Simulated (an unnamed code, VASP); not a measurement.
# One calculation of BaTiO3, two programs

```
Ba Ti O
1.0
     3.97308    0.01069    0.00135
     0.00858    2.83468    2.79347
    -0.00664   -2.89290    2.85151
Ba Ti O
1 1 3
Direct
  0.02480 0.99223 0.97297
  0.48329 0.51978 0.49630
  0.00363 0.49500 0.51325
  0.48166 0.51184 0.00555
  0.49376 0.00109 0.49253
```

Change from the starting cell: all atoms moved at random (sigma 0.07 Å), cell strained at random (1 %).

Alike in both runs: task single point; functional r2SCAN; k mesh 6 × 6 × 6; occupations gaussian, width 0.02 eV; no spin polarisation.

```csv
,VASP,unnamed code
version,VASP 6.6.1,unnamed code
potentials or method,"VASP PAW PBE potentials, release 64 (Ba_sv, Ti_sv, O)","scalar-relativistic, plane waves, PAW"
plane-wave cutoff (eV),520,500
valence electrons in the cell,40,40
```

The unnamed code gave:

* gap on the k mesh at the Fermi level (eV): 2.22
* least direct gap on the mesh (eV): 2.34
* pressure (GPa): 0.8
* traceless stress, the component that is largest in VASP (GPa): -2.97
* rms of the force components (eV/Å): 0.459

Problem. Estimate VASP's values.

Solution. gap on the k mesh at the Fermi level (eV): 2.20; least direct gap on the mesh (eV): 2.36; pressure (GPa): 2.9; traceless stress, the component that is largest in VASP (GPa): -3.05; rms of the force components (eV/Å): 0.502.

VASP's potentials were made for PBE, not for r2SCAN. Atom by atom the forces differ by 0.060 eV/Å (rms over components).

Neither program's run includes spin-orbit coupling.

Cost of the runs:

|  | VASP | unnamed code |
| --- | --- | --- |
| wall time | not given | 84 s |
| run on | 1 core | 1 thread |
| processor | Intel Xeon 8259CL | Intel Xeon at 2.5 GHz (Skylake/Cascade Lake) |
| launch command | `mpirun -np 1 vasp_std > vasp.out` | `dft run input.yaml --threads 1 --pin off --max-ram 2560MiB --backend cpu --events-out ev --progress --plain --runs-dir out` |

Each time is that of a single run on a shared host, so it is rough. A time includes anything else that the run computed. The unnamed code was a development build.
